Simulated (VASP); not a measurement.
PaSi, 2 atoms in the cell. It takes space group Fm-3m (No. 225, cubic). The conventional cell has a = 5.772 Å, b = 5.772 Å, c = 5.772 Å, α = 90.00°, β = 90.00°, γ = 90.00°. Within 3.8 Å of Pa (site symmetry m-3m) lie 6 Si at 2.89 Å. Within 3.8 Å of Si (site symmetry m-3m) lie 6 Pa at 2.89 Å. 

```yaml
Program: VASP 6.6.1
Task: single point
Functional: PBE
Potentials_or_basis: VASP PAW PBE potentials, release 64 (Pa, Si)
Cutoff: 520 eV
k_mesh: 10 × 10 × 10
Occupations: gaussian, width 0.05 eV
Spin: collinear spin, zero start
Starting_moments: "[0.0, 0.0] μB"
Hubbard_terms: Pa f U = 3.0 eV
Dipole_correction: no
Further_INCAR_settings: ALGO = Normal; EDIFF = 1e-06; NBANDS = 20
```

Potentials or basis: VASP PAW PBE potentials, release 64 (Pa, Si).

The run is started by

```bash
$ cat potpaw_PBE.64/Pa/POTCAR potpaw_PBE.64/Si/POTCAR > POTCAR
$ mpirun -np 1 vasp_std > vasp.out
```

Hardware: 1 thread of Intel(R) Xeon(R) Platinum 8559C (Emerald Rapids) (shared host).

Question: Estimate the wall time of this run.

Answer: It took 56 s on 1 thread of Intel(R) Xeon(R) Platinum 8559C (Emerald Rapids), with other jobs on the host, peak memory 0.24 GiB. Counts: scf iterations 12, k points 47.
